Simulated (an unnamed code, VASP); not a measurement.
## AlP in VASP and in the unnamed code

```
Al P
1.0
     0.00000    2.74803    2.74803
     2.74803    0.00000    2.74803
     2.74803    2.74803    0.00000
Al P
1 1
Direct
  0.00000 0.00000 0.00000
  0.75000 0.75000 0.75000
```

Change from the starting cell: volume scaled by 1.025, PAW files.

Alike in both runs: task electric field gradients; functional PBE; k mesh 12 × 12 × 12; occupations fermi-dirac, width 0.03 eV; no spin polarisation.

|  | VASP | unnamed code |
| --- | --- | --- |
| version | VASP 6.6.1 | unnamed code |
| potentials or method | VASP PAW PBE potentials, release 64 (Al, P) | PAW with the unnamed code's default frozen-core files, scalar-relativistic |
| plane-wave cutoff (eV) | 400 | 420 |
| valence electrons in the cell | 8 | 8 |

The unnamed code gave:

| Item | Value |
| --- | --- |
| gap on the k mesh at the Fermi level (eV) | 1.62 |
| pressure (GPa) | 0.5 |

Problem. Estimate VASP's values.

Solution. gap on the k mesh at the Fermi level (eV): 1.62; pressure (GPa): 0.4.

The functional is the same, so the differences come from potentials, cutoffs and numerics.
